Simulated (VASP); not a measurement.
Here is a VASP 6.6.1 calculation.

INCAR

```
  PREC = Accurate
  ENCUT = 400
  EDIFF = 1E-6
  ISMEAR = 0
  SIGMA = 0.02
  LREAL = False
  LASPH = True
  NELM = 120
  ALGO = Normal
  ISIF = 2
  LWAVE = False
  LCHARG = False
  LDIPOL = True
  IDIPOL = 3
  DIPOL = 0.5 0.5 0.500
  GGA = PE
  IVDW = 12
  NBANDS = 12
  GGA_COMPAT = False
  NELMDL = -8
```

Contents of KPOINTS:

```
Automatic mesh
0
Gamma
  9 9 1
```

File POSCAR:

```
SbP
1.0
    3.7040000000      0.0000000000      0.0000000000
   -1.8520000000      3.2077580956      0.0000000000
    0.0000000000      0.0000000000     28.0000000000
P Sb
1 1
Direct
    0.3333333333      0.6666666667      0.5276071429
    0.6666666667      0.3333333333      0.4723928571
```

Potentials or basis: VASP PAW PBE potentials, release 64 (P, Sb).

Command:

```sh
$ cat potpaw_PBE.64/P/POTCAR potpaw_PBE.64/Sb/POTCAR > POTCAR
$ mpirun -np 1 vasp_std > vasp.out
```

(1) Estimate the band gap on the k mesh.

(2) Predict the dispersion energy per atom.

(3) What does it give for the largest force?

Results:

(1) 1.26 eV (least direct gap 2.24 eV).

(2) -0.220 eV.

(3) 1.140 eV/Å.

Caveat: spin-orbit coupling is left out, which moves the levels of the heavy elements.

Timing: the PBE+D3(BJ) single point behind this (2 atoms in its input) took 1.7 min on one MPI rank of Intel Xeon 8481C. The host was shared with other jobs, which can slow a run.
